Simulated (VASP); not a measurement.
Write the native input for VASP 6.6.1 that does the following.

| Item | Value |
| --- | --- |
| Task | single point |
| Functional | PBE |
| Potentials or basis | VASP PAW PBE potentials, release 64 (Ga_d, N) |
| Cutoff | 520 eV |
| k mesh | 12 × 12 × 6 |
| Occupations | gaussian, width 0.05 eV |
| Spin | no spin polarisation |
| Dipole correction | no |
| Further INCAR settings | ALGO = Normal; EDIFF = 1e-06; NBANDS = 26 |

The structure of GaN lies in POSCAR:

```
GaN
1.0
    3.2184289164     -0.1609214458      0.0000000000
   -1.7485765183      2.8677019248      0.0000000000
    0.0000000000      0.0000000000      5.2430304702
Ga N
2 2
Direct
    0.3333333333      0.6666666667      0.9991316875
    0.6666666667      0.3333333333      0.4991316875
    0.3333333333      0.6666666667      0.3758683125
    0.6666666667      0.3333333333      0.8758683125
```

This cell differs from its parent crystal: strain -0.1000 x Voigt [0, 0, 0, 0, 0, 1].

The input as run:

INCAR

```
SYSTEM = GaN
ALGO     = Normal         ! electronic algorithm
EDIFF    = 1E-6           ! SCF threshold, eV
ENCUT    = 520            ! plane-wave cutoff, eV
GGA      = PE             ! functional
ISIF     = 2              ! what is computed and relaxed
ISMEAR   = 0              ! smearing method
LASPH    = .True.         ! aspherical terms in the spheres
LCHARG   = .False.        ! write CHGCAR
LREAL    = .False.        ! projectors in reciprocal space
LWAVE    = .False.        ! write WAVECAR
NBANDS   = 26             ! bands
NELM     = 80             ! most SCF steps
PREC     = Accurate       ! precision mode
SIGMA    = 0.05           ! smearing width, eV
```

KPOINTS

```
k-points
0
Gamma
  12 12 6
  0 0 0
```

Potentials or basis: VASP PAW PBE potentials, release 64 (Ga_d, N).

Run with:

```sh
$ cat potpaw_PBE.64/Ga_d/POTCAR potpaw_PBE.64/N/POTCAR > POTCAR
$ mpirun -np 1 vasp_std > vasp.out
```

Results of the run:

* Pressure: 1.6 GPa
* Largest force: 0.872 eV/Å
* Band gap on the k mesh: 1.43 eV, direct

Caveat: the cell differs from its parent crystal (strain -0.1000 x Voigt [0, 0, 0, 0, 0, 1]).

Run time: 4.5 min on 1 thread of Intel Xeon 6975P-C (shared host), peak memory 0.4 GiB.
